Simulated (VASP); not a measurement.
Input of a VASP 6.6.1 run:

INCAR

```
SYSTEM = N
ALGO = Normal
EDIFF = 1E-7
ENCUT = 520
GGA = PS
ISIF = 2
ISMEAR = 0
LASPH = .TRUE.
LCHARG = .FALSE.
LREAL = .FALSE.
LWAVE = .FALSE.
NBANDS = 30
NELM = 80
PREC = Accurate
SIGMA = 0.05
```

Contents of KPOINTS:

```
k-points
0
G
  6 6 2
  0 0 0
```

POSCAR

```
N
1.0
   -4.6258169325      0.0000000000      0.0000000000
   -2.3129084662     -4.0060749768      0.0000000000
   -0.5782271166      1.0015187442     17.2224973438
N
8
Direct
    0.1472448658      0.5194218009      0.7443538701
    0.2490194304      0.4176472363      0.3372556119
    0.1632108249      0.5034558418      0.6804900338
    0.2649853894      0.4016812772      0.2733917756
    0.6332400460      0.7000932873      0.1337064827
    0.5314654814      0.8018678519      0.5408047410
    0.6492060051      0.6841273283      0.0698426464
    0.5474314405      0.7859018928      0.4769409047
```

Potentials or basis: VASP PAW PBE potentials, release 64 (N).

Command:

```sh
$ cat potpaw_PBE.64/N/POTCAR > POTCAR
$ mpirun -np 1 vasp_std > vasp.out
```

Estimate the band gap on the k mesh.

7.46 eV (least direct gap 7.67 eV).

What does it give for the largest force?

1.893 eV/Å.

Predict the pressure.

1.3 GPa.

Stress tensor (GPa, compression positive):
```
-0.10  0.00  0.00
 0.00 -0.10  0.00
 0.00  0.00  3.99
```

Caveat: the cell differs from its parent crystal (the part above a cut slid along it); the standard files for N, O and F lose accuracy on very short bonds; this functional lacks dispersion, which holds the molecules together, so the pressure and a relaxed volume are unreliable; the PAW data sets were made with another functional, which shifts forces and pressure a little. A k mesh can miss the band edges.

Run time: the PBEsol single point behind this (8 atoms in its input) took 16 min on one MPI rank of Intel Xeon 8259CL. The host was shared, so the time is rough.
